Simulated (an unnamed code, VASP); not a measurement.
**Two plane-wave programs on Cs2Au**

File INCAR:

```
SYSTEM = Cs2Au
PREC = Accurate
ENCUT = 520
EDIFF = 1E-6
ISMEAR = 0
SIGMA = 0.2
LREAL = .FALSE.
LASPH = .TRUE.
NELM = 60
ALGO = Fast
ISIF = 2
LWAVE = .FALSE.
LCHARG = .TRUE.
GGA = PE
LELF = .TRUE.
LVHAR = .TRUE.
NBANDS = 38
```

Contents of KPOINTS:

```
regular mesh
0
G
  4 4 4
  0 0 0
```

The input POSCAR:

```
Cs2Au
1.0
   -5.2622020403      0.0000000000      0.0000000000
    0.0000000000      0.0000000000     -8.8109846352
    0.0000000000     -9.1144012934      0.0000000000
Cs Au
4 2
Direct
    1.0000000000      0.7739352051      0.6666666667
    0.5000000000      0.7739352051      0.1666666667
    0.5000000000      0.2260647949      0.8333333333
    1.0000000000      0.2260647949      0.3333333333
    0.0000000000      1.0000000000      1.0000000000
    0.5000000000      1.0000000000      0.5000000000
```

Input for the unnamed code:

```yaml
crystal:
  lattice:
    - [-5.2622020403, 0.0, 0.0]
    - [0.0, 0.0, -8.8109846352]
    - [0.0, -9.1144012934, 0.0]
  atoms:
    - { symbol: Cs, position: [1.0, 0.7739352051, 0.6666666667] }
    - { symbol: Cs, position: [0.5, 0.7739352051, 0.1666666667] }
    - { symbol: Cs, position: [0.5, 0.2260647949, 0.8333333333] }
    - { symbol: Cs, position: [1.0, 0.2260647949, 0.3333333333] }
    - { symbol: Au, position: [0.0, 1.0, 1.0] }
    - { symbol: Au, position: [0.5, 1.0, 0.5] }
basis:
  ecutwfc: 420
kpoints:
  mp_grid: { grid: [4, 4, 4] }
hamiltonian:
  xc: pbe
scf:
  occupations: { method: gaussian, width: 0.2 }
  lower_state_search: "off"
output:
  forces: true
  stress: true
  eigenvalues: true
```

Alike in both runs: task single point; functional PBE; k mesh 4 × 4 × 4; occupations gaussian, width 0.2 eV; no spin polarisation.

```csv
,VASP,unnamed code
version,VASP 6.6.1,unnamed code
potentials or method,"VASP PAW PBE potentials, release 64 (Cs_sv, Au), cutoff 520 eV","scalar-relativistic, plane waves, PAW"
valence electrons in the cell,58,74
```

|  | VASP | unnamed code | unnamed code less VASP |
| --- | --- | --- | --- |
| gap on the k mesh at the Fermi level (eV) | none | none | - |
| pressure (GPa) | 0.0 | 0.0 | 0.00 |

A gap of «none» marks a metal or a gap that the smearing closes. VASP's potentials hold 58 valence electrons a cell and the unnamed code's 74, so a difference there can come from the potentials and not from the codes.

Spin-orbit coupling is off throughout.

Cost of the runs:

- unnamed code: 30 s of wall time on 1 thread of an Intel Xeon Platinum 8375C (Ice Lake), started by `dft run input.yaml --threads 1 --pin off --max-ram 2048MiB --backend cpu --events-out ev --progress --plain --runs-dir out`.

Each run was timed once on a host shared with other jobs, which can slow it. A time includes anything else that the run computed. The unnamed code was a development build.
